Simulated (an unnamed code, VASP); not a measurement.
# One calculation of CrCuO2, two programs

```
Cr Cu O
1.0
     1.48670    0.85835    5.70000
    -1.48670    0.85835    5.70000
     0.00000   -1.71669    5.70000
Cr Cu O
1 1 2
Cartesian
  0.0000 0.0000 8.5500
  0.0000 0.0000 0.0000
  0.0000 0.0000 1.8454
  0.0000 0.0000 15.2546
```

Alike in both runs: task single point; functional PBEsol; k mesh 11 × 11 × 11; occupations fermi-dirac, width 0.08 eV; collinear spin.

```csv
,VASP,unnamed code
version,VASP 6.6.1,unnamed code
potentials or method,"VASP PAW PBE potentials, release 64 (Cr_pv, Cu, O)","PAW with the unnamed code's default frozen-core files, scalar-relativistic"
plane-wave cutoff (eV),600,420
valence electrons in the cell,35,45
```

|  | VASP | unnamed code | unnamed code less VASP |
| --- | --- | --- | --- |
| pressure (GPa) | -3.2 | -3.6 | -0.38 |
| traceless stress, the component that is largest in VASP (GPa) | -1.43 | -1.99 | -0.560 |
| rms of the force components (eV/Å) | 0.036 | 0.026 | -0.0106 |
| net moment per atom (μB) | 0.75 | 0.75 | 0.000 |
| size of the moment on the site where the two differ most (μB) | 2.82 | 2.39 | -0.430 |

VASP's potentials were made for PBE, not for PBEsol. Site moments also hang on the region over which each program counts them. Atom by atom the forces differ by 0.011 eV/Å (rms over components). VASP's potentials hold 35 valence electrons a cell and the unnamed code's 45, so a difference there can come from the potentials and not from the codes.

How long it took:

|  | VASP | unnamed code |
| --- | --- | --- |
| wall time | not given | 25 s |
| run on | 1 core | 2 threads |
| processor | Intel Xeon 6975P-C (Granite Rapids) | Arm Neoverse N1 |
| launch command | `mpirun -np 1 vasp_std > vasp.out` | `dft run input.yaml --threads 2 --pin off --max-ram 6144MiB --backend cpu --events-out ev --progress --plain --runs-dir out` |

Each time is that of a single run on a shared host, so it is rough. A run may also have computed things that aren't shown. The unnamed code was a development build. These times show the scale of the cost.
